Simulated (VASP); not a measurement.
Runs of VASP 6.6.1 on MnS. The structure is that of space group Fm-3m (No. 225), or close to it. The cells are those of the table. 

```csv
task,level,potentials or basis,cell,k mesh,cutoff (eV),smearing,grid for exact exchange (PRECFOCK),share of exact exchange,gap on the mesh (eV),pressure (GPa),moment (μB),relaxed volume (Å³/atom)
relaxation of cell and atoms,revPBE+D4,"VASP PAW PBE potentials, release 64 (Mn_pv, S)","relaxed from a = 3.683 Å, angles 60.0°, 2 atoms",7 × 7 × 7,600,fermi-dirac 0.05 eV,-,-,none,0.0,4.37,15.43
single point,revPBE+D4,"VASP PAW PBE potentials, release 64 (Mn_pv, S)","a = 3.522 Å, angles 60.0°, 2 atoms",7 × 7 × 7,520,fermi-dirac 0.05 eV,-,-,none,-0.1,4.37,-
single point,r2SCAN0,"VASP PAW PBE potentials, release 64 (Mn_pv, S)","a = 3.683 Å, angles 60.0°, 2 atoms",5 × 5 × 5,520,fermi-dirac 0.05 eV,Normal,0.25,2.49,2.0,5.00,-
relaxation of cell and atoms,PBE,"VASP PAW PBE potentials, release 64 (Mn_sv, S)","relaxed from a = 3.634 Å, angles 60.0°, 2 atoms",9 × 9 × 9,680,fermi-dirac 0.1 eV,-,-,none,0.0,4.50,(c)
relaxation of cell and atoms,revPBE+D3(BJ),"VASP PAW PBE potentials, release 64 (Mn_pv, S)","relaxed from a = 3.683 Å, angles 60.0°, 2 atoms",7 × 7 × 7,600,fermi-dirac 0.05 eV,-,-,none,0.0,(a),(b)
single point,HF,"VASP PAW PBE potentials, release 64 (Mn_pv, S)","a = 3.872 Å, angles 60.0°, 2 atoms",5 × 5 × 5,520,fermi-dirac 0.05 eV,Normal,1,9.34,-0.1,5.00,-
```

Alike in all rows: spin collinear, ferromagnetic start.

Q: Fill in the values left out.

A: (a) 4.47; (b) 15.83; (c) 16.53.

Caveats: a cell with one magnetic atom can't hold antiferromagnetic order, which such compounds often take; the PAW data sets were made with another functional, which shifts forces and pressure a little (at least some runs); semilocal functionals often make such compounds metallic where correlation or magnetic order opens a gap, which also shifts bond lengths (at least some runs); an odd mesh through Γ misses points on the zone boundary, where band edges can lie (at least some runs).

A gap of «none» marks levels without a gap at the run's occupations.

The runs don't all hold the same shells in valence.

Wall-clock times with 2 atoms in the input: revPBE+D4 single point, 55 s; revPBE+D4 cell relaxation, 2 min; PBE cell relaxation, 2.4 min; revPBE+D3(BJ) cell relaxation, 2.6 min; HF single point, 86 min; r2SCAN0 single point, 86 min. They ran on one MPI rank of various AMD EPYC and Intel Xeon processors. Launch command: `mpirun -np 1 vasp_std > vasp.out`. The times give a sense of scale, and aren't a controlled comparison. The hosts were shared, so the times are rough.
